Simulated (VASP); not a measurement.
**Be3N2: single point with LDA**

Crystal: Be3N2.

```xyz
5
Lattice="1.4198 0.8197 4.8662 -1.4198 0.8197 4.8662 0.0000 -1.6394 4.8662" Properties=species:S:1:pos:R:3 pbc="T T T"
Be    0.0000    0.0000   12.5403
Be    0.0000    0.0000    4.6379
Be    0.0000    0.0000    1.2965
N     0.0000    0.0000    2.9805
N     0.0000    0.0000   10.3422
```

```json
{"Program": "VASP 6.6.1", "Task": "single point", "Functional": "LDA", "Potentials or basis": "VASP PAW LDA potentials, release 64 (Be, N)", "Cutoff": "600 eV", "k mesh": "8 × 8 × 8", "Occupations": "gaussian, width 0.01 eV", "Spin": "no spin polarisation"}
```

The pressure is -7.1 GPa and the largest force is 0.059 eV/Å. The band gap on the k mesh is 2.69 eV (least direct gap 3.76 eV).

Forces on the atoms (eV/Å):
```
Be   0.000  0.000  0.019
Be   0.000  0.000 -0.059
Be   0.000  0.000  0.047
N    0.000  0.000 -0.040
N    0.000  0.000  0.033
```

Stress tensor (GPa, compression positive):
```
-7.04  0.00  0.00
 0.00 -7.04  0.00
 0.00  0.00 -7.18
```

Levels at points of the mesh, in eV from the valence-band top:
| k point | band 5 | band 6 | band 7 | band 8 | band 9 | band 10 | band 11 | band 12 |
| --- | --- | --- | --- | --- | --- | --- | --- | --- |
| (0.00, 0.00, 0.00) | -1.21 | -0.45 | 0.00 | 0.00 | 6.12 | 7.77 | 8.15 | 8.15 |
| (0.50, 0.00, 0.00) | -3.70 | -3.09 | -3.02 | -2.10 | 5.44 | 6.54 | 10.22 | 10.39 |
| (0.50, 0.50, 0.00) | -3.51 | -3.51 | -1.35 | -1.07 | 2.69 | 7.58 | 8.83 | 9.44 |
| (0.50, 0.50, 0.50) | -0.99 | -0.99 | -0.34 | -0.34 | 6.99 | 8.79 | 8.91 | 8.91 |

Wall time 2.5 min on 1 thread of Intel Xeon 8481C (shared host), peak memory 0.21 GiB.

Caveat: the cell stands under tension. A k mesh can miss the band edges.
